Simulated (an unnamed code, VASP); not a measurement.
# One calculation of B6Pd, two programs

```
CELL_PARAMETERS angstrom
3.89997 0.00000 0.00000
0.00000 3.89997 0.00000
0.00000 0.00000 3.89997
ATOMIC_POSITIONS crystal
B 0.21145 0.00000 0.50000
B 0.78855 0.00000 0.50000
B 0.50000 0.21145 0.00000
B 0.50000 0.78855 0.00000
B 0.00000 0.50000 0.21145
B 0.00000 0.50000 0.78855
Pd 0.50000 0.50000 0.50000
```

Alike in both runs: task relaxation of cell and atoms; functional PBE; k mesh 10 × 10 × 10; occupations gaussian, width 0.1 eV; no spin polarisation.

|  | VASP | unnamed code |
| --- | --- | --- |
| version | VASP 6.6.1 | unnamed code |
| potentials or method | VASP PAW PBE potentials, release 64 (B, Pd) | scalar-relativistic, plane waves, PAW |
| plane-wave cutoff (eV) | 600 | 420 |
| valence electrons in the cell | 28 | 36 |

```tsv
	VASP	unnamed code	unnamed code less VASP
gap on the k mesh at the Fermi level, each at its own relaxed structure (eV)	none	none	-
relaxed volume (Å³/atom)	8.51	8.51	+0.002
relaxed length of the cell vector where the two differ most in proportion (Å)	3.906	3.906	+0.0004
```

A gap of «none» marks a metal or a gap that the smearing closes. VASP's potentials hold 28 valence electrons a cell and the unnamed code's 36, so a difference there can come from the potentials and not from the codes.

How long it took:

|  | VASP | unnamed code |
| --- | --- | --- |
| wall time | not given | 96 s |
| run on | 1 core | 1 thread |
| processor | Intel Xeon Platinum 8488C (Sapphire Rapids) | Intel Xeon at 2.5 GHz (Skylake/Cascade Lake) |
| launch command | `mpirun -np 1 vasp_std > vasp.out` | `dft run input.yaml --threads 1 --pin off --max-ram 2560MiB --backend cpu --events-out ev --progress --plain --runs-dir out` |

Each time is that of a single run on a host shared with other jobs, which can slow it. The unnamed code's time covers its whole relaxation, of 5 steps. The unnamed code was a development build. These times show the scale of the cost.
